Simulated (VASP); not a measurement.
Here is a VASP 6.6.1 calculation.

File POSCAR:

```
WSe
1.0
    0.0000000000      2.8530058079      2.8530058079
    2.8530058079      0.0000000000      2.8530058079
    2.8530058079      2.8530058079      0.0000000000
W Se
1 1
Direct
    0.0000000000      0.0000000000      0.0000000000
    0.5000000000      0.5000000000      0.5000000000
```

File INCAR.step1:

```
SYSTEM = WSe
PREC = Accurate ; ENCUT = 550
ISMEAR = 0 ; SIGMA = 0.1
LREAL = .FALSE. ; LASPH = .TRUE.
NELM = 200 ; ISPIN = 2
MAGMOM = 0.5 0 ; LMAXMIX = 4
LDAU = .TRUE. ; LDAUTYPE = 2
LDAUL = 2 -1 ; LDAUU = 6.2 0
LDAUJ = 0 0 ; NBANDS = 21
GGA = PE ; ALGO = Normal
EDIFF = 1E-5 ; LWAVE = .TRUE.
LCHARG = .FALSE. ; GGA_COMPAT = .FALSE.
```

INCAR.step2

```
SYSTEM = WSe
PREC = Accurate ; ENCUT = 550
EDIFF = 1E-6 ; ISMEAR = 0
SIGMA = 0.1 ; LREAL = .FALSE.
LASPH = .TRUE. ; NELM = 200
ALGO = Normal ; ISIF = 2
LWAVE = .FALSE. ; LCHARG = .TRUE.
ISPIN = 2 ; MAGMOM = 0.5 0
LORBIT = 11 ; LMAXMIX = 4
LDAU = .TRUE. ; LDAUTYPE = 2
LDAUL = 2 -1 ; LDAUU = 6.2 0
LDAUJ = 0 0 ; LDAUPRINT = 1
METAGGA = R2SCAN ; LMIXTAU = .TRUE.
LELF = .TRUE. ; LVHAR = .TRUE.
NBANDS = 21 ; ISTART = 1
GGA_COMPAT = .FALSE.
```

The input KPOINTS:

```
Automatic mesh
0
G
  12 12 12
  0 0 0
```

Potentials or basis: VASP PAW PBE potentials, release 64 (W_sv, Se).

Command:

```console
$ cat potpaw_PBE.64/W_sv/POTCAR potpaw_PBE.64/Se/POTCAR > POTCAR
$ cp INCAR.step1 INCAR
$ mpirun -np 1 vasp_std > vasp.out
$ cp INCAR.step2 INCAR
$ mpirun -np 1 vasp_std > vasp.out
```

Problem. What does it give for the band gap on the k mesh?

Solution. Zero (filled and empty bands overlap).

Problem. What does it give for the pressure?

Solution. -1.8 GPa.

Problem. What does it give for the net moment?

Solution. 3.99 μB per cell.

Problem. Predict the site moments.

Solution. W +3.29; Se -0.08 μB.

Eigenvalues of the final occupation matrices:
| site | spin | trace | eigenvalues |
| --- | --- | --- | --- |
| site 1 d | 1 | 3.27 | 0.44 0.44 0.80 0.80 0.80 |
| site 1 d | 2 | 0.15 | 0.01 0.01 0.01 0.06 0.06 |

Caveat: the PAW data sets were made with another functional, which shifts forces and pressure a little; spin-orbit coupling is left out, which moves the levels of the heavy elements.

The r2SCAN+U single point behind this (2 atoms in its input) took 9.9 min (wall time) on one MPI rank of virtual AMD Turin. The host was shared with other jobs.
